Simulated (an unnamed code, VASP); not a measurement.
## One calculation of Mn, two programs

```
Mn
1.0
     2.86429    0.00000    0.00000
     0.00000    2.86429    0.00000
     0.00000    0.00000    2.86429
Mn
2
Cartesian
  0.0000 0.0000 0.0000
  1.4321 1.4321 1.4321
```

Alike in both runs: task relaxation of cell and atoms; functional RPBE; k mesh 11 × 11 × 11; occupations fermi-dirac, width 0.05 eV; collinear spin.

|  | VASP | unnamed code |
| --- | --- | --- |
| version | VASP 6.6.1 | unnamed code |
| potentials or method | VASP PAW PBE potentials, release 64 (Mn_pv), cutoff 600 eV | plane waves (420 eV) with PAW, scalar-relativistic |
| valence electrons in the cell | 26 | 30 |

```tsv
	VASP	unnamed code	unnamed code less VASP
net moment per atom (μB)	0.00	0.00	0.000
size of the moment on the site where the two differ most (μB)	3.23	3.15	-0.080
relaxed volume (Å³/atom)	14.00	13.88	-0.120
relaxed length of the cell vector where the two differ most in proportion (Å)	3.036	3.028	-0.0087
```

VASP's potentials were made for PBE, not for RPBE. Site moments also hang on the region over which each program counts them. VASP's potentials hold 26 valence electrons a cell and the unnamed code's 30, so a difference there can come from the potentials and not from the codes.

Noted on VASP's run: the volume moved by over 15 %.

Cost of the runs:

- unnamed code: 9 s of wall time on 2 threads of an Arm Neoverse V2.

Each run was timed once on a shared host, so it is rough. The unnamed code's time covers its whole relaxation, of 7 steps. The unnamed code was a development build. These times show the scale of the cost.
